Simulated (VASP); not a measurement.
A run of VASP 6.6.1 is set up as follows.

The input INCAR:

```
SYSTEM = CaO
ALGO = Normal ; EDIFF = 1E-6
ENCUT = 520 ; GGA = PS
ISIF = 2 ; ISMEAR = -1
LASPH = .TRUE. ; LCHARG = .FALSE.
LREAL = Auto ; LWAVE = .FALSE.
NBANDS = 294 ; NELM = 60
PREC = Accurate ; SIGMA = 0.05
```

File KPOINTS:

```
Automatic mesh
0
Gamma
  1 1 1
  0.5 0.5 0.5
```

The input POSCAR:

```
CaO
1.0
    9.5037048144      0.0000000000      0.0000000000
    0.0000000000      9.5037048144      0.0000000000
    0.0000000000      0.0000000000      9.5037048144
O Ca
32 32
Direct
    0.2500000000      0.0000000000      0.0000000000
    0.2500000000      0.0000000000      0.5000000000
    0.2500000000      0.5000000000      0.0000000000
    0.2500000000      0.5000000000      0.5000000000
    0.7500000000      0.0000000000      0.0000000000
    0.7500000000      0.0000000000      0.5000000000
    0.7500000000      0.5000000000      0.0000000000
    0.7500000000      0.5000000000      0.5000000000
    0.0000000000      0.2500000000      0.0000000000
    0.0000000000      0.2500000000      0.5000000000
    0.0000000000      0.7500000000      0.0000000000
    0.0000000000      0.7500000000      0.5000000000
    0.5000000000      0.2500000000      0.0000000000
    0.5000000000      0.2500000000      0.5000000000
    0.5000000000      0.7500000000      0.0000000000
    0.5000000000      0.7500000000      0.5000000000
    0.0000000000      0.0000000000      0.2500000000
    0.0000000000      0.0000000000      0.7500000000
    0.0000000000      0.5000000000      0.2500000000
    0.0000000000      0.5000000000      0.7500000000
    0.5000000000      0.0000000000      0.2500000000
    0.5000000000      0.0000000000      0.7500000000
    0.5000000000      0.5000000000      0.2500000000
    0.5000000000      0.5000000000      0.7500000000
    0.2500000000      0.2500000000      0.2500000000
    0.2500000000      0.2500000000      0.7500000000
    0.2500000000      0.7500000000      0.2500000000
    0.2500000000      0.7500000000      0.7500000000
    0.7500000000      0.2500000000      0.2500000000
    0.7500000000      0.2500000000      0.7500000000
    0.7500000000      0.7500000000      0.2500000000
    0.7500000000      0.7500000000      0.7500000000
    0.0000000000      0.0000000000      0.0000000000
    0.0000000000      0.0000000000      0.5000000000
    0.0000000000      0.5000000000      0.0000000000
    0.0000000000      0.5000000000      0.5000000000
    0.5000000000      0.0000000000      0.0000000000
    0.5000000000      0.0000000000      0.5000000000
    0.5000000000      0.5000000000      0.0000000000
    0.5000000000      0.5000000000      0.5000000000
    0.2500000000      0.2500000000      0.0000000000
    0.2500000000      0.2500000000      0.5000000000
    0.2500000000      0.7500000000      0.0000000000
    0.2500000000      0.7500000000      0.5000000000
    0.7500000000      0.2500000000      0.0000000000
    0.7500000000      0.2500000000      0.5000000000
    0.7500000000      0.7500000000      0.0000000000
    0.7500000000      0.7500000000      0.5000000000
    0.2500000000      0.0000000000      0.2500000000
    0.2500000000      0.0000000000      0.7500000000
    0.2500000000      0.5000000000      0.2500000000
    0.2500000000      0.5000000000      0.7500000000
    0.7500000000      0.0000000000      0.2500000000
    0.7500000000      0.0000000000      0.7500000000
    0.7500000000      0.5000000000      0.2500000000
    0.7500000000      0.5000000000      0.7500000000
    0.0000000000      0.2500000000      0.2500000000
    0.0000000000      0.2500000000      0.7500000000
    0.0000000000      0.7500000000      0.2500000000
    0.0000000000      0.7500000000      0.7500000000
    0.5000000000      0.2500000000      0.2500000000
    0.5000000000      0.2500000000      0.7500000000
    0.5000000000      0.7500000000      0.2500000000
    0.5000000000      0.7500000000      0.7500000000
```

Potentials or basis: VASP PAW PBE potentials, release 64 (O, Ca_sv).

Run with:

```bash
$ cat potpaw_PBE.64/O/POTCAR potpaw_PBE.64/Ca_sv/POTCAR > POTCAR
$ mpirun -np 1 vasp_std > vasp.out
```

Q: Predict the band gap on the k mesh.

A: 6.09 eV.

Q: Estimate the pressure.

A: 0.7 GPa.

Caveat: the k points lie up to 0.66 Å⁻¹ apart; the PAW data sets were made with another functional, which shifts forces and pressure a little; a shifted mesh leaves out Γ, where band edges can lie. A k mesh can miss the band edges.

Timing: the PBEsol single point behind this (64 atoms in its input) needed 9.7 min on one MPI rank of AMD EPYC 7R13 (Zen 3). The host was shared with other jobs, which can slow a run.
